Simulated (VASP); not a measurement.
The system is Rb.

```
Rb
1.0
     4.85407    0.00000    0.00000
    -1.61802    4.57646    0.00000
    -1.61802   -2.28823    3.96333
Rb
1
Cartesian
  0.0000 0.0000 0.0000
```

| Quantity | Value |
| --- | --- |
| Program | VASP 6.6.1 |
| Task | relaxation of cell and atoms |
| Functional | LDA |
| Potentials or basis | VASP PAW LDA potentials, release 64 (Rb_sv) |
| Cutoff | 500 eV |
| k mesh | 6 × 6 × 6 |
| Occupations | gaussian, width 0.05 eV |
| Spin | no spin polarisation |

At the start: pressure -0.3 GPa; volume 88.04 Å³/atom.

Problem. Where does the relaxation end?

Solution. Over 4 steps the energy falls by 11.4 meV/atom and the volume is 78.21 Å³/atom (-11.2 %); space group Im-3m (No. 229, to 0.1 Å) before and after.

The path:
```tsv
step	energy change (eV)	largest force (eV/Å)	pressure (GPa)	volume (Å³)
1	0.0000	0.0000	-0.34	88.04
2	-0.0045	0.0000	-0.27	85.70
3	-0.0110	0.0000	-0.06	79.79
4	-0.0114	0.0000	0.00	78.21
```

Final structure:
```xyz
1
Lattice="4.6662 0.0000 0.0000 -1.5554 4.3993 0.0000 -1.5554 -2.1997 3.8099" Properties=species:S:1:pos:R:3 pbc="T T T"
Rb    4.6662    0.0000    0.0000
```

Timing: the LDA cell relaxation behind this took 24 s of wall time on one MPI rank of Intel Xeon (Emerald Rapids). Launch command: `mpirun -np 1 vasp_std > vasp.out`. The host was shared with other jobs.
